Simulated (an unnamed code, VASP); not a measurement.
# One calculation of Cs4I, two programs

Contents of INCAR:

```
SYSTEM = Cs4I
PREC     = Accurate       ! precision mode
ENCUT    = 600            ! plane-wave cutoff, eV
EDIFF    = 1E-6           ! SCF threshold, eV
ISMEAR   = 0              ! smearing method
SIGMA    = 0.1            ! smearing width, eV
LREAL    = .FALSE.        ! projectors in reciprocal space
LASPH    = .TRUE.         ! aspherical terms in the spheres
NELM     = 100            ! most SCF steps
ALGO     = Normal         ! electronic algorithm
ISIF     = 3              ! what is computed and relaxed
LWAVE    = .FALSE.        ! write WAVECAR
LCHARG   = .FALSE.        ! write CHGCAR
GGA      = PE             ! functional
IBRION   = 2              ! ionic algorithm
NSW      = 90             ! ionic steps
EDIFFG   = -0.04          ! ionic threshold
```

Contents of KPOINTS:

```
Automatic mesh
0
G
  4 4 4
  0 0 0
```

POSCAR

```
Cs4I
1.0
    6.6303602900      0.0000000000      0.0000000000
    0.0000000000      6.6303602900      0.0000000000
    0.0000000000      0.0000000000      6.6303602900
Cs I
4 1
Direct
    0.5000000000      0.5000000000      0.5000000000
    0.5000000000      0.0000000000      0.0000000000
    0.0000000000      0.5000000000      0.0000000000
    0.0000000000      0.0000000000      0.5000000000
    0.0000000000      0.0000000000      0.0000000000
```

Input for the unnamed code:

```yaml
crystal:
  lattice:
    - [6.63036029, 0.0, 0.0]
    - [0.0, 6.63036029, 0.0]
    - [0.0, 0.0, 6.63036029]
  atoms:
    - { symbol: Cs, position: [0.5, 0.5, 0.5] }
    - { symbol: Cs, position: [0.5, 0.0, 0.0] }
    - { symbol: Cs, position: [0.0, 0.5, 0.0] }
    - { symbol: Cs, position: [0.0, 0.0, 0.5] }
    - { symbol: I, position: [0.0, 0.0, 0.0] }
basis:
  ecutwfc: 420
kpoints:
  mp_grid: { grid: [4, 4, 4] }
hamiltonian:
  xc: pbe
scf:
  occupations: { method: gaussian, width: 0.1 }
  lower_state_search: "off"
output:
  forces: true
  stress: true
  eigenvalues: true
relax:
  adjacent_minimum: "off"
  f_tol: 0.04
  max_steps: 70
  cell: { stress_tol: 0.4 }
```

Alike in both runs: task relaxation of cell and atoms; functional PBE; k mesh 4 × 4 × 4; occupations gaussian, width 0.1 eV; no spin polarisation.

|  | VASP | unnamed code |
| --- | --- | --- |
| version | VASP 6.6.1 | unnamed code |
| potentials or method | VASP PAW PBE potentials, release 64 (Cs_sv, I), cutoff 600 eV | scalar-relativistic, plane waves, PAW |
| valence electrons in the cell | 43 | 53 |

|  | VASP | unnamed code | unnamed code less VASP |
| --- | --- | --- | --- |
| gap on the k mesh at the Fermi level, each at its own relaxed structure (eV) | none | none | - |
| relaxed volume (Å³/atom) | 96.11 | 92.73 | -3.377 |
| relaxed length of the cell vector where the two differ most in proportion (Å) | 7.833 | 7.740 | -0.0928 |

A gap of «none» marks a metal or a gap that the smearing closes. VASP's potentials hold 43 valence electrons a cell and the unnamed code's 53, so a difference there can come from the potentials and not from the codes.

Neither program's run includes spin-orbit coupling. Noted on VASP's run: the volume moved by over 15 %.

Cost of the runs:

|  | unnamed code | VASP |
| --- | --- | --- |
| wall time | 77 s | not given |
| run on | 1 thread | 1 core |
| processor | Intel Xeon Platinum 8259CL (Skylake/Cascade Lake) | Intel Xeon 8259CL |
| launch command | `dft run input.yaml --threads 1 --pin off --max-ram 2048MiB --backend cpu --events-out ev --progress --plain --runs-dir out` | `mpirun -np 1 vasp_std > vasp.out` |

Each run was timed once on a host shared with other jobs, which can slow it. The unnamed code's time covers its whole relaxation, of 7 steps. The unnamed code was a development build.
